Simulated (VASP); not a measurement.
# CsCl: vibrations by perturbation theory with PBEsol

The system is CsCl.

```
Cs Cl
1.0
     4.06534    0.00000    0.00000
     0.00000    4.06534    0.00000
     0.00000    0.00000    4.06534
Cs Cl
1 1
Direct
  0.00000 0.00000 0.00000
  0.50000 0.50000 0.50000
```

| Quantity | Value |
| --- | --- |
| Program | VASP 6.6.1 |
| Task | vibrations by perturbation theory |
| Functional | PBEsol |
| Potentials or basis | VASP PAW PBE potentials, release 64 (Cs_sv, Cl) |
| Cutoff | 500 eV |
| k mesh | 6 × 6 × 6 |
| Occupations | gaussian, width 0.01 eV |
| Spin | no spin polarisation |
| Dipole correction | no |
| Further INCAR settings | ALGO = Normal; EDIFF = 1e-08; NBANDS = 15; IBRION = 8; NSW = 1 |

- Electronic dielectric tensor (diagonal): 2.98
- Born charges (mean of the diagonal): Cs +1.34; Cl -1.34 e
- Highest phonon frequency at Γ, LO-TO splitting left out: 96 cm⁻¹

Phonon frequencies in cm⁻¹ (negative: imaginary):
```csv
q point,frequencies
"(0.000, 0.000, 0.000)",0 0 0 96 96 96
```

Electronic dielectric tensor:
```
2.98 0.00 0.00
0.00 2.98 0.00
0.00 0.00 2.98
```

Born effective charge tensors (e):
atom 1, Cs
```
1.34 0.00 0.00
0.00 1.34 0.00
0.00 0.00 1.34
```
atom 2, Cl
```
-1.34  0.00  0.00
 0.00 -1.34  0.00
 0.00  0.00 -1.34
```

Wall time 4.6 min on 1 thread of Intel(R) Xeon(R) Platinum 8259CL CPU @ 2.50GHz (Skylake/Cascade Lake), on a shared host, peak memory 0.25 GiB.
